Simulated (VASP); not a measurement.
# SnO: single point with PBEsol

The system is SnO.

```
Sn O
1.0
     3.62552   -0.03915   -0.08395
    -0.06622    5.79701   -0.21429
    -0.10565   -0.15945    4.11780
Sn O
2 2
Direct
  0.99713 0.22810 0.52057
  0.50823 0.75674 0.01023
  0.98164 0.90216 0.75556
  0.51300 0.11299 0.21364
```

This cell differs from its parent crystal: atoms moved at random and the cell strained at random.

```
Program                : VASP 6.6.1
Task                   : single point
Functional             : PBEsol
Potentials or basis    : VASP PAW PBE potentials, release 64 (Sn_d, O)
Cutoff                 : 520 eV
k mesh                 : 8 × 6 × 6
Occupations            : gaussian, width 0.05 eV
Spin                   : no spin polarisation
Dipole correction      : no
Further INCAR settings : ALGO = Normal; EDIFF = 1e-07; NBANDS = 28
```

```json
{
  "Pressure": "-8.7 GPa",
  "Largest force": "1.967 eV/Å",
  "Band gap on the k mesh": "1.20 eV (least direct gap 2.00 eV)"
}
```

Forces in eV/Å, atoms in the order of the input:
```
Sn   0.100 -1.126 -0.231
Sn  -0.095  1.849 -0.662
O    0.179 -0.451 -0.037
O   -0.185 -0.272  0.931
```

Stress tensor (GPa, compression positive):
```
-11.38   0.28   0.89
  0.28  -8.27   2.71
  0.89   2.71  -6.34
```

Levels at points of the mesh, in eV from the valence-band top:
| k point | band 17 | band 18 | band 19 | band 20 | band 21 | band 22 | band 23 | band 24 |
| --- | --- | --- | --- | --- | --- | --- | --- | --- |
| (0.00, 0.00, 0.00) | -2.90 | -2.17 | -1.61 | 0.00 | 2.45 | 2.99 | 5.28 | 5.90 |
| (0.50, 0.00, 0.00) | -2.31 | -2.01 | -1.54 | -1.27 | 2.39 | 2.67 | 4.84 | 5.15 |
| (0.00, 0.50, 0.00) | -3.28 | -2.21 | -1.53 | -1.08 | 3.45 | 3.71 | 4.23 | 4.78 |
| (0.50, 0.50, 0.00) | -2.45 | -1.94 | -1.37 | -0.93 | 1.51 | 1.96 | 5.51 | 5.84 |
| (0.00, 0.00, 0.50) | -2.94 | -2.65 | -1.67 | -1.23 | 1.79 | 2.33 | 4.69 | 5.40 |
| (0.50, 0.00, 0.50) | -3.01 | -2.68 | -1.36 | -1.01 | 1.66 | 2.08 | 3.78 | 4.43 |
| (0.00, 0.50, 0.50) | -2.62 | -2.39 | -1.64 | -1.21 | 1.46 | 1.79 | 5.25 | 5.63 |
| (0.50, 0.50, 0.50) | -3.26 | -2.83 | -0.72 | -0.41 | 1.98 | 2.25 | 3.60 | 3.89 |

Wall time 5.4 min on 1 thread of Intel(R) Xeon(R) Platinum 8259CL CPU @ 2.50GHz (Skylake/Cascade Lake), with other jobs on the host, peak memory 0.4 GiB.

Caveat: the cell differs from its parent crystal (atoms moved at random and the cell strained at random); the stress differs along the axes, from -11 to -6 GPa; the PAW data sets were made with another functional, which shifts forces and pressure a little; spin-orbit coupling is left out, which moves the levels of the heavy elements. A k mesh can miss the band edges.
